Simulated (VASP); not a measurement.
# Cu in VASP: single point with PBEsol+D3(BJ)

Aim: the single point of Cu with PBEsol+D3(BJ).

Everything below comes from runs of VASP 6.6.1. Logs are shortened: lines on timing, memory, paths and dates and some standing lists are left out, and cuts for length are marked.

## Step 1: The cell of the first run

The cell holds a slab with vacuum, 6 atoms: a = 2.504 Å, b = 2.504 Å, c = 24.576 Å, α = 90.00°, β = 90.00°, γ = 120.00°.

## Step 2: Single point, PBEsol+D3(BJ)

Input file INCAR:

```
SYSTEM = Cu
PREC = Accurate ; ENCUT = 600
EDIFF = 1E-6 ; ISMEAR = 0
SIGMA = 0.1 ; LREAL = .False.
LASPH = .True. ; NELM = 120
ALGO = Normal ; ISIF = 2
LWAVE = .False. ; LCHARG = .True.
GGA = PS ; IVDW = 12
LELF = .True. ; LVHAR = .True.
NBANDS = 42 ; GGA_COMPAT = .False.
```

Input file KPOINTS:

```
Automatic mesh
0
Gamma
  12 12 1
  0 0 0
```

Input file POSCAR:

```
Cu
1.0
    2.5036582226      0.0000000000      0.0000000000
   -1.2518291113      2.1682316232      0.0000000000
    0.0000000000      0.0000000000     24.5755892700
Cu
6
Direct
    0.0000000000      0.0000000000      0.3737644500
    0.6666666700      0.3333333300      0.2896144200
    0.3333333300      0.6666666700      0.4579908600
    0.0000000000      0.0000000000      0.6262355500
    0.6666666700      0.3333333300      0.5420091400
    0.3333333300      0.6666666700      0.7103855800
```

Potentials or basis: VASP PAW PBE potentials, release 64 (Cu).

Command:

```console
cat potpaw_PBE.64/Cu/POTCAR > POTCAR
mpirun -np 1 vasp_std > vasp.out
```

OUTCAR:

```text
SYSTEM = Cu
   PREC = Accurate
   ENCUT = 600
   EDIFF = 1E-6
   ISMEAR = 0
   LREAL = .False.
   LASPH = .True.
   NELM = 120
   ISIF = 2
   GGA = PS
   IVDW = 12
 IVDW          = 12

 ion  position               nearest neighbor table
   1  0.000  0.000  0.374-   2 2.52   2 2.52   2 2.52   3 2.52   3 2.52   3 2.52
   2  0.667  0.333  0.290-   1 2.52   1 2.52   1 2.52
   3  0.333  0.667  0.458-   5 2.52   5 2.52   5 2.52   1 2.52   1 2.52   1 2.52
   4  0.000  0.000  0.626-   6 2.52   6 2.52   6 2.52   5 2.52   5 2.52   5 2.52
   5  0.667  0.333  0.542-   3 2.52   3 2.52   3 2.52   4 2.52   4 2.52   4 2.52
   6  0.333  0.667  0.710-   4 2.52   4 2.52   4 2.52

  LATTYP: Found a hexagonal cell.
 ALAT       =     2.5036582226
 C/A-ratio  =     9.8158722497

  Lattice vectors:

 A1 = (   2.5036582226,   0.0000000000,   0.0000000000)
 A2 = (  -1.2518291113,   2.1682316232,   0.0000000000)
 A3 = (   0.0000000000,   0.0000000000,  24.5755892700)

Analysis of symmetry for initial positions (statically):
=====================================================================
 Subroutine PRICEL returns:
 Original cell was already a primitive cell.

 Routine SETGRP: Setting up the symmetry group for a
 hexagonal supercell.

 Subroutine GETGRP returns: Found 12 space group operations
 (whereof 12 operations were pure point group operations)
 out of a pool of 24 trial point group operations.

The static configuration has the point symmetry D_3d.

Analysis of symmetry for dynamics (positions and initial velocities):
=====================================================================
 Subroutine PRICEL returns:
 Original cell was already a primitive cell.

 Routine SETGRP: Setting up the symmetry group for a
 hexagonal supercell.

 Subroutine GETGRP returns: Found 12 space group operations
 (whereof 12 operations were pure point group operations)
 out of a pool of 24 trial point group operations.

The dynamic configuration has the point symmetry D_3d.

 Subroutine INISYM returns: Found 12 space group operations
 (whereof 12 operations are pure point group operations),
 and found     1 'primitive' translations

----------------------------------------------------------------------------------------

                                     Primitive cell

  volume of cell :     133.4089

  direct lattice vectors                    reciprocal lattice vectors
     2.503658223  0.000000000  0.000000000     0.399415540  0.230602669  0.000000000
    -1.251829111  2.168231623  0.000000000     0.000000000  0.461205339  0.000000000
     0.000000000  0.000000000 24.575589270     0.000000000  0.000000000  0.040690784

  length of vectors
     2.503658223  2.503658223 24.575589270     0.461205339  0.461205339  0.040690784

  position of ions in fractional coordinates (direct lattice)
     0.000000000  0.000000000  0.373764450
     0.666666670  0.333333330  0.289614420
     0.333333330  0.666666670  0.457990860
     0.000000000  0.000000000  0.626235550
     0.666666670  0.333333330  0.542009140
     0.333333330  0.666666670  0.710385580

  ion indices of the primitive-cell ions
   primitive index   ion index
                 1           1
                 2           2
                 3           3
                 4           4
                 5           5
                 6           6

----------------------------------------------------------------------------------------

 KPOINTS: Automatic mesh

Automatic generation of k-mesh.
 Grid dimensions read from file:
 generate k-points for:   12   12    1

 Generating k-lattice:

  Cartesian coordinates                     Fractional coordinates (reciprocal lattice)
     0.033284628  0.019216889  0.000000000     0.083333333  0.000000000  0.000000000
     0.000000000  0.038433778  0.000000000     0.000000000  0.083333333  0.000000000
     0.000000000  0.000000000  0.040690784     0.000000000  0.000000000  1.000000000

  Length of vectors
     0.038433778  0.038433778  0.040690784

  Shift w.r.t. Gamma in fractional coordinates (k-lattice)
     0.000000000  0.000000000  0.000000000

 Subroutine IBZKPT returns following result:
 ===========================================

 Found     19 irreducible k-points:

 Following reciprocal coordinates:
            Coordinates               Weight
  0.000000  0.000000  0.000000      1.000000
  0.083333  0.000000  0.000000      6.000000
  0.166667  0.000000  0.000000      6.000000
  0.250000  0.000000  0.000000      6.000000
  0.333333  0.000000  0.000000      6.000000
  0.416667  0.000000  0.000000      6.000000
[... 11 lines left out ...]
  0.333333  0.250000  0.000000     12.000000
  0.333333  0.333333  0.000000      2.000000
   k-points           NKPTS =     19   k-points in BZ     NKDIM =     19   number of bands    NBANDS=     42
   number of dos      NEDOS =    301   number of ions     NIONS =      6
   total plane-waves  NPLWV =  78400
   dimension x,y,z NGX =    20 NGY =   20 NGZ =  196
   dimension x,y,z NGXF=    40 NGYF=   40 NGZF=  392
   ions per type =               6
   NGX,Y,Z   is equivalent  to a cutoff of  13.28, 13.28, 13.26 a.u.
   NGXF,Y,Z  is equivalent  to a cutoff of  26.56, 26.56, 26.52 a.u.
 SYSTEM =  Cu
   PREC   = accura    normal or accurate (medium, high low for compatibility)
   ISTART =      0    job   : 0-new  1-cont  2-samecut
   ICHARG =      2    charge: 1-file 2-atom 10-const
   ISPIN  =      1    spin polarized calculation?
   LNONCOLLINEAR =      F non collinear calculations
   LSORBIT =      F    spin-orbit coupling
   LASPH  =      T    aspherical Exc in radial PAW
   ENCUT  =  600.0 eV  44.10 Ry    6.64 a.u.   5.00  5.00 49.08*2*pi/ulx,y,z
   NELM   =    120;   NELMIN=  2; NELMDL= -5     # of ELM steps
   EDIFF  = 0.1E-05   stopping-criterion for ELM
   LREAL  =      F    real-space projection
   EDIFFG = 0.1E-04   stopping-criterion for IOM
   NSW    =      0    number of steps for IOM
   IBRION =     -1    ionic relax: 0-MD 1-quasi-New 2-CG
   NFREE  =      0    steps in history (QN), initial steepest desc. (CG)
   ISIF   =      2    stress and relaxation
   ISYM   =      2    0-nonsym 1-usesym 2-fastsym
   POTIM  = 0.5000    time-step for ionic-motion
   TEBEG  =    0.0;   TEEND  =   0.0 temperature during run
   PSTRESS=    0.0 pullay stress
   NELECT =      66.0000    total number of electrons
   NUPDOWN=      -1.0000    fix difference up-down
   EMIN   =  10.00;   EMAX   =-10.00  energy-range for DOS
   EFERMI =   0.00;   METHOD = LEGACY
   ISMEAR =     0;   SIGMA  =   0.10  broadening in eV -4-tet -1-fermi 0-gaus
   EFERMI_NEDOS =   21; number of points for ismear=-14 and -15
   IALGO  =     38    algorithm
   IMIX   =      4    mixing-type and parameters
     AMIX     =   0.40;   BMIX     =  1.00
     AMIX_MAG =   1.60;   BMIX_MAG =  1.00
  volume/ion in A,a.u.               =      22.23       150.05
  Fermi-wavevector in a.u.,A,eV,Ry     =   1.294776  2.446772 22.809412  1.676445
  Thomas-Fermi vector in A             =   2.426337
   LORBIT       =      0    0 simple, 1 ext, 2 COOP (PROOUT), +10 PAW based schemes
   GGA     = PS    functional components
   LHFCALC =     F    Hartree Fock is set to
   AEXX    =    0.0000 exact exchange contribution
   IVDW    =    12    specifies the selected vdW correction
   LEPSILON=     F    determine dielectric tensor
   LRPA    =     F    only Hartree local field effects (RPA)
 non-spin polarized calculation
 Gauss-broadening in eV      SIGMA  =   0.10
  energy-cutoff  :      600.00
  volume of cell :      133.41
 maximum number of plane-waves:      4509
 NGX is ok and might be reduce to    20

 number of electron      65.9999998 magnetization

 Free energy of the ion-electron system (eV)
  ---------------------------------------------------
  ext. energy  EPLUGINS =         0.00000000
  ---------------------------------------------------
  free energy    TOTEN  =       -24.72643903 eV

  energy without entropy =      -24.70528726  energy(sigma->0) =      -24.71586315

 E-fermi :   1.7351     XC(G=0):  -7.4146

 val. band max:        1.7341013060   @ k =   0.3333   0.1667   0.0000
 cond. band min:       1.7461662622   @ k =   0.0833   0.0000   0.0000
 fundamental gap:      0.0120649562
 Fermi energy:         1.7351035486

 k-point     1 :       0.0000    0.0000    0.0000
  band No.  band energies     occupation
      1      -7.8702      2.00000
      2      -7.2318      2.00000
      3      -6.2143      2.00000
      4      -5.0172      2.00000
      5      -4.0877      2.00000
      6      -3.7560      2.00000
[... 34 lines left out ...]
     41       7.5236      0.00000
     42       9.5556      0.00000

 k-point     2 :       0.0833    0.0000    0.0000
  band No.  band energies     occupation
      1      -7.6371      2.00000
      2      -7.0040      2.00000
      3      -5.9959      2.00000
      4      -4.8127      2.00000
      5      -3.9042      2.00000
      6      -3.5993      2.00000
[... 34 lines left out ...]
     41       7.7270      0.00000
     42       9.7693      0.00000

 k-point     3 :       0.1667    0.0000    0.0000
  band No.  band energies     occupation
      1      -6.9560      2.00000
      2      -6.3435      2.00000
      3      -5.3743      2.00000
      4      -4.2523      2.00000
      5      -3.4195      2.00000
      6      -3.1887      2.00000
[... 34 lines left out ...]
     41       8.3389      0.00000
     42      10.4083      0.00000

 k-point     4 :       0.2500    0.0000    0.0000
  band No.  band energies     occupation
      1      -5.8977      2.00000
      2      -5.3429      2.00000
      3      -4.4945      2.00000
      4      -3.5785      2.00000
      5      -2.9342      2.00000
      6      -2.7494      2.00000
[... 619 lines left out ...]
     41       9.4741      0.00000
     42      10.2091      0.00000

 k-point    18 :       0.3333    0.2500    0.0000
  band No.  band energies     occupation
      1      -2.8277      2.00000
      2      -2.8121      2.00000
      3      -2.6849      2.00000
      4      -2.6368      2.00000
      5      -2.5293      2.00000
      6      -2.5035      2.00000
[... 34 lines left out ...]
     41       8.6539      0.00000
     42       9.2622      0.00000

 k-point    19 :       0.3333    0.3333    0.0000
  band No.  band energies     occupation
      1      -2.5367      2.00000
      2      -2.5367      2.00000
      3      -2.5204      2.00000
      4      -2.4361      2.00000
      5      -2.4353      2.00000
      6      -2.4353      2.00000
[... 34 lines left out ...]
     41       8.2200      0.00000
     42       8.2200      0.00000

------------------------ aborting loop because EDIFF is reached ----------------------------------------

 Edisp (eV)   -2.61389

 E8    (eV) :    -1.7361

  FORCE on cell =-STRESS in cart. coord.  units (eV):
  Direction    XX          YY          ZZ          XY          YZ          ZX
  --------------------------------------------------------------------------------------
  -------------------------------------------------------------------------------------
  Total      -2.70546    -2.70546    -2.51599     0.00000     0.00000     0.00000
  in kB     -32.49133   -32.49133   -30.21588     0.00000     0.00000     0.00000
  external pressure =      -31.73 kB  Pullay stress =        0.00 kB

 VOLUME and BASIS-vectors are now :
 -----------------------------------------------------------------------------
  energy-cutoff  :      600.00
  volume of cell :      133.41
      direct lattice vectors                 reciprocal lattice vectors
     2.503658223  0.000000000  0.000000000     0.399415540  0.230602669  0.000000000
    -1.251829111  2.168231623  0.000000000     0.000000000  0.461205339  0.000000000
     0.000000000  0.000000000 24.575589270     0.000000000  0.000000000  0.040690784

 POSITION                                       TOTAL-FORCE (eV/Angst)
 -----------------------------------------------------------------------------------
      0.00000      0.00000      9.18548         0.000000     -0.000000      0.077013
      1.25183      0.72274      7.11745        -0.000000     -0.000000      0.193766
     -0.00000      1.44549     11.25540        -0.000000     -0.000000      0.006331
      0.00000      0.00000     15.39011         0.000000      0.000000     -0.077013
      1.25183      0.72274     13.32019        -0.000000      0.000000     -0.006331
     -0.00000      1.44549     17.45814         0.000000      0.000000     -0.193766
 -----------------------------------------------------------------------------------
    total drift:                                0.000000      0.000000      0.000000

  FREE ENERGIE OF THE ION-ELECTRON SYSTEM (eV)
  ---------------------------------------------------
  free  energy   TOTEN  =       -27.3403262280 eV

  energy  without entropy=      -27.3191744553  energy(sigma->0) =      -27.32975034
```

Run time: 3.5 min. Hardware: 1 thread of Intel Xeon 8481C, shared host; peak memory 0.3 GiB.

What came out:

| Quantity | Value |
| --- | --- |
| Free energy | -27.3403 eV |
| Largest force | 0.194 eV/Å |
| Band gap on the k mesh | zero (bands 33 and 34 overlap by 5.23 eV) |
| Dispersion energy per atom | -0.436 eV |

Forces on the atoms (eV/Å):
```
Cu   0.000  0.000  0.077
Cu   0.000  0.000  0.194
Cu   0.000  0.000  0.006
Cu   0.000  0.000 -0.077
Cu   0.000  0.000 -0.006
Cu   0.000  0.000 -0.194
```

Caveat: there is no dipole correction, which matters where the two faces differ; the PAW data sets were made with another functional, which shifts forces and pressure a little.
